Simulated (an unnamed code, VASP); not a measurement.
Two plane-wave programs on Ni

```xyz
4
Lattice="2.4790 0.0000 0.0000 -1.2395 2.1469 0.0000 0.0000 0.0000 8.1231" Properties=species:S:1:pos:R:3 pbc="T T T"
Ni    0.0000    0.0000    0.0000
Ni    0.0000    0.0000    4.0616
Ni    0.0000    1.4312    2.0308
Ni    1.2395    0.7156    6.0924
```

Alike in both runs: task single point; functional PBEsol; k mesh 17 × 17 × 5; occupations fermi-dirac, width 0.05 eV; collinear spin.

|  | VASP | unnamed code |
| --- | --- | --- |
| version | VASP 6.6.1 | unnamed code |
| potentials or method | VASP PAW PBE potentials, release 64 (Ni) | plane waves (420 eV) with PAW, scalar-relativistic |
| plane-wave cutoff (eV) | 520 | 420 |
| valence electrons in the cell | 40 | 72 |

```csv
,VASP,unnamed code,unnamed code less VASP
pressure (GPa),-7.9,-8.0,-0.07
"traceless stress, the component that is largest in VASP (GPa)",-0.11,-0.06,+0.051
net moment per atom (μB),0.63,0.65,+0.015
size of the moment on the site where the two differ most (μB),0.65,0.69,+0.042
```

VASP's potentials were made for PBE, not for PBEsol, and the unnamed code warns of the same on its side. Site moments also hang on the region over which each program counts them. VASP's potentials hold 40 valence electrons a cell and the unnamed code's 72, so a difference there can come from the potentials and not from the codes.
